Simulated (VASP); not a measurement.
# Ca2C in VASP: settings compared, part 2 of 2

VASP 6.6.1. Earlier steps stand in the parts before.

**3. Single point, PBE (strain +2.0%)**

Input file INCAR:

```
  ALGO = Normal
  EDIFF = 1E-6
  ENCUT = 520
  GGA = PE
  ISIF = 2
  ISMEAR = -1
  LASPH = True
  LCHARG = True
  LELF = True
  LREAL = False
  LVHAR = True
  LWAVE = False
  NBANDS = 19
  NELM = 100
  PREC = Accurate
  SIGMA = 0.02
```

Input file KPOINTS:

```
k-points
0
Gamma
  8 8 8
```

Input file POSCAR:

```
Ca2C
1.0
    0.0000000000      3.1911520045      3.1911520045
    3.1911520045      0.0000000000      3.1911520045
    3.1911520045      3.1911520045      0.0000000000
C Ca
1 2
Direct
    0.0000000000      0.0000000000      0.0000000000
    0.2500000000      0.2500000000      0.2500000000
    0.7500000000      0.7500000000      0.7500000000
```

Potentials or basis: VASP PAW PBE potentials, release 64 (C, Ca_sv).

Launch:

```
cat potpaw_PBE.64/C/POTCAR potpaw_PBE.64/Ca_sv/POTCAR > POTCAR
mpirun -np 1 vasp_std > vasp.out
```

Run time: 1.8 min. Hardware: 1 thread of AMD EPYC 7R43 (Zen 3), shared host; peak memory 0.17 GiB.

Results (log left out):

```
Free energy            : -12.0478 eV
Pressure               : -2.1 GPa
Band gap on the k mesh : 0.27 eV
```

Levels at points of the mesh, in eV from the valence-band top:
| k point | band 8 | band 9 | band 10 | band 11 | band 12 | band 13 | band 14 | band 15 | band 16 | band 17 |
| --- | --- | --- | --- | --- | --- | --- | --- | --- | --- | --- |
| (0.00, 0.00, 0.00) | -21.19 | -8.25 | -0.92 | -0.92 | -0.92 | 0.62 | 1.90 | 1.90 | 5.56 | 5.56 |
| (0.50, 0.00, 0.00) | -21.38 | -7.69 | -1.90 | -0.34 | -0.34 | 2.69 | 2.92 | 2.92 | 3.83 | 4.32 |
| (0.50, 0.50, 0.00) | -21.09 | -7.56 | -1.94 | 0.00 | 0.00 | 0.27 | 2.41 | 2.68 | 4.59 | 4.59 |

Caveat: the cell differs from its parent crystal (strain +2.0%); the structure was generated, so it needn't be the stable form of Ca2C; semilocal functionals underestimate gaps, and a narrow one can read as zero. A k mesh can miss the band edges.

**4. Single point, r2SCAN**

Input file POSCAR:

```
Ca2C
1.0
    0.0000000000      3.1285803966      3.1285803966
    3.1285803966      0.0000000000      3.1285803966
    3.1285803966      3.1285803966      0.0000000000
C Ca
1 2
Direct
    0.0000000000      0.0000000000      0.0000000000
    0.2500000000      0.2500000000      0.2500000000
    0.7500000000      0.7500000000      0.7500000000
```

Input file INCAR.step1:

```
SYSTEM = Ca2C
ALGO = Normal
EDIFF = 1E-4
ENCUT = 520
GGA = PE
ISMEAR = 0
LASPH = .True.
LCHARG = .False.
LREAL = .False.
LWAVE = .True.
NBANDS = 19
NELM = 80
PREC = Accurate
SIGMA = 0.01
```

Input file INCAR.step2:

```
SYSTEM = Ca2C
ALGO = Normal
EDIFF = 1E-6
ENCUT = 520
ISIF = 2
ISMEAR = 0
ISTART = 1
LASPH = .True.
LCHARG = .False.
LMIXTAU = .True.
LREAL = .False.
LWAVE = .False.
METAGGA = R2SCAN
NBANDS = 19
NELM = 80
PREC = Accurate
SIGMA = 0.01
```

Input file KPOINTS:

```
k-points
0
Gamma
  8 8 8
  0 0 0
```

Launch:

```
cat potpaw_PBE.64/C/POTCAR potpaw_PBE.64/Ca_sv/POTCAR > POTCAR
cp INCAR.step1 INCAR
mpirun -np 1 vasp_std > vasp.out
cp INCAR.step2 INCAR
mpirun -np 1 vasp_std > vasp.out
```

Wall time 8.4 min (1 thread of AMD EPYC 7R43 (Zen 3), shared host); peak memory 0.19 GiB.

Results (log left out):

```
Free energy            : -23.3023 eV
Pressure               : 0.4 GPa
Band gap on the k mesh : 0.40 eV
```

Levels at points of the mesh, in eV from the valence-band top:
```
           k point  band 9  band 10  band 11  band 12  band 13  band 14  band 15  band 16
(0.00, 0.00, 0.00)   -8.94    -1.09    -1.09    -1.09     1.11     2.20     2.20     6.31
(0.50, 0.00, 0.00)   -8.34    -1.94    -0.42    -0.42     3.05     3.34     3.34     4.71
(0.50, 0.50, 0.00)   -8.20    -1.98     0.00     0.00     0.40     2.94     3.12     5.20
```

Caveat: the structure was generated, so it needn't be the stable form of Ca2C; semilocal functionals underestimate gaps, and a narrow one can read as zero; the PAW data sets were made with another functional, which shifts forces and pressure a little.

**5. Single point, r2SCAN (strain +2.0%)**

Input file POSCAR:

```
Ca2C
1.0
    0.0000000000      3.1911520045      3.1911520045
    3.1911520045      0.0000000000      3.1911520045
    3.1911520045      3.1911520045      0.0000000000
C Ca
1 2
Direct
    0.0000000000      0.0000000000      0.0000000000
    0.2500000000      0.2500000000      0.2500000000
    0.7500000000      0.7500000000      0.7500000000
```

Input file INCAR.step1:

```
SYSTEM = Ca2C
PREC     = Accurate       ! precision mode
ENCUT    = 520            ! plane-wave cutoff, eV
ISMEAR   = 0              ! smearing method
SIGMA    = 0.01           ! smearing width, eV
LREAL    = .False.        ! projectors in reciprocal space
LASPH    = .True.         ! aspherical terms in the spheres
NELM     = 60             ! most SCF steps
NBANDS   = 19             ! bands
GGA      = PE             ! functional
ALGO     = Normal         ! electronic algorithm
EDIFF    = 1E-4           ! SCF threshold, eV
LWAVE    = .True.         ! write WAVECAR
LCHARG   = .False.        ! write CHGCAR
```

Input file INCAR.step2:

```
SYSTEM = Ca2C
PREC     = Accurate       ! precision mode
ENCUT    = 520            ! plane-wave cutoff, eV
EDIFF    = 1E-7           ! SCF threshold, eV
ISMEAR   = 0              ! smearing method
SIGMA    = 0.01           ! smearing width, eV
LREAL    = .False.        ! projectors in reciprocal space
LASPH    = .True.         ! aspherical terms in the spheres
NELM     = 60             ! most SCF steps
ALGO     = Normal         ! electronic algorithm
ISIF     = 2              ! what is computed and relaxed
LWAVE    = .False.        ! write WAVECAR
LCHARG   = .False.        ! write CHGCAR
METAGGA  = R2SCAN         ! meta-GGA
LMIXTAU  = .True.       
NBANDS   = 19             ! bands
ISTART   = 1
```

Input file KPOINTS:

```
regular mesh
0
Gamma
  8 8 8
  0 0 0
```

Launch:

```
cat potpaw_PBE.64/C/POTCAR potpaw_PBE.64/Ca_sv/POTCAR > POTCAR
cp INCAR.step1 INCAR
mpirun -np 1 vasp_std > vasp.out
cp INCAR.step2 INCAR
mpirun -np 1 vasp_std > vasp.out
```

It took 7.6 min on 1 thread of AMD EPYC 7R43 (Zen 3), shared host; peak memory 0.19 GiB.

The run converged. Its results:

* Free energy: -23.2746 eV
* Pressure: -2.7 GPa
* Band gap on the k mesh: 0.47 eV

Levels at points of the mesh, in eV from the valence-band top:
| k point | band 8 | band 9 | band 10 | band 11 | band 12 | band 13 | band 14 | band 15 | band 16 | band 17 |
| --- | --- | --- | --- | --- | --- | --- | --- | --- | --- | --- |
| (0.00, 0.00, 0.00) | -21.99 | -8.80 | -0.94 | -0.94 | -0.94 | 0.93 | 2.25 | 2.25 | 6.07 | 6.07 |
| (0.50, 0.00, 0.00) | -22.18 | -8.26 | -1.90 | -0.35 | -0.35 | 3.03 | 3.28 | 3.28 | 4.38 | 4.79 |
| (0.50, 0.50, 0.00) | -21.90 | -8.13 | -1.90 | 0.00 | 0.00 | 0.47 | 2.86 | 3.11 | 5.04 | 5.04 |

Caveat: the cell differs from its parent crystal (strain +2.0%); the structure was generated, so it needn't be the stable form of Ca2C; semilocal functionals underestimate gaps, and a narrow one can read as zero; the PAW data sets were made with another functional, which shifts forces and pressure a little.

**6. Single point, PBE (uniaxial z strain +2.0%)**

Input file INCAR:

```
ALGO = Normal
EDIFF = 1E-7
ENCUT = 520
GGA = PE
ISIF = 2
ISMEAR = -1
LASPH = True
LCHARG = True
LELF = True
LREAL = False
LVHAR = True
LWAVE = False
NBANDS = 19
NELM = 80
PREC = Accurate
SIGMA = 0.02
```

Input file KPOINTS:

```
k-points
0
Gamma
  8 8 8
```

Input file POSCAR:

```
Ca2C
1.0
    0.0000000000      3.1285803966      3.1911520045
    3.1285803966      0.0000000000      3.1911520045
    3.1285803966      3.1285803966      0.0000000000
C Ca
1 2
Direct
    0.0000000000      0.0000000000      0.0000000000
    0.2500000000      0.2500000000      0.2500000000
    0.7500000000      0.7500000000      0.7500000000
```

Potentials or basis: VASP PAW PBE potentials, release 64 (C, Ca_sv).

Launch:

```
cat potpaw_PBE.64/C/POTCAR potpaw_PBE.64/Ca_sv/POTCAR > POTCAR
mpirun -np 1 vasp_std > vasp.out
```

It took 2.6 min on 1 thread of AMD EPYC 7R43 (Zen 3), shared host; peak memory 0.19 GiB.

It converged, with:

```
Free energy            : -12.0581 eV
Pressure               : -0.2 GPa
Band gap on the k mesh : 0.13 eV
```

Stress tensor (GPa, compression positive):
```
 0.75  0.00  0.00
 0.00  0.75  0.00
 0.00  0.00 -2.00
```

Levels at points of the mesh, in eV from the valence-band top:
| k point | band 8 | band 9 | band 10 | band 11 | band 12 | band 13 | band 14 | band 15 | band 16 | band 17 |
| --- | --- | --- | --- | --- | --- | --- | --- | --- | --- | --- |
| (0.00, 0.00, 0.00) | -21.12 | -8.38 | -1.11 | -1.04 | -1.04 | 0.70 | 1.83 | 1.83 | 5.50 | 5.75 |
| (0.50, 0.00, 0.00) | -21.33 | -7.78 | -1.97 | -0.47 | -0.39 | 2.66 | 2.87 | 2.97 | 4.00 | 4.35 |
| (0.50, 0.50, 0.00) | -21.02 | -7.65 | -2.08 | 0.00 | 0.00 | 0.13 | 2.52 | 2.57 | 4.76 | 4.76 |
| (0.50, 0.00, 0.50) | -21.02 | -7.64 | -2.01 | -0.09 | -0.05 | 0.21 | 2.36 | 2.68 | 4.52 | 4.66 |

Caveat: the cell differs from its parent crystal (uniaxial z strain +2.0%); the structure was generated, so it needn't be the stable form of Ca2C; semilocal functionals underestimate gaps, and a narrow one can read as zero. A k mesh can miss the band edges.

**7. Summary**

| level | cell | smearing | gap on the mesh (eV) | pressure (GPa) |
| --- | --- | --- | --- | --- |
| PBE | a = 4.424 Å, angles 60.0°, 3 atoms | fermi-dirac 0.02 eV | 0.20 | 0.9 |
| PBE | a = 4.513 Å, angles 60.0°, 3 atoms | fermi-dirac 0.02 eV | 0.27 | -2.1 |
| r2SCAN | a = 4.424 Å, angles 60.0°, 3 atoms | gaussian 0.01 eV | 0.40 | 0.4 |
| r2SCAN | a = 4.513 Å, angles 60.0°, 3 atoms | gaussian 0.01 eV | 0.47 | -2.7 |
| PBE | a = 4.469, b = 4.469, c = 4.424 Å, angles 60.3, 60.3, 59.3°, 3 atoms | fermi-dirac 0.02 eV | 0.13 | -0.2 |

Alike in all rows: task single point; potentials or basis VASP PAW PBE potentials, release 64 (C, Ca_sv); no spin polarisation; k mesh 8 × 8 × 8; cutoff (eV) 520.

Caveats: the structure was generated, so it needn't be the stable form of Ca2C; semilocal functionals underestimate gaps, and a narrow one can read as zero; the PAW data sets were made with another functional, which shifts forces and pressure a little (at least some runs).

Absolute energies hang on the potentials; compare differences alone.
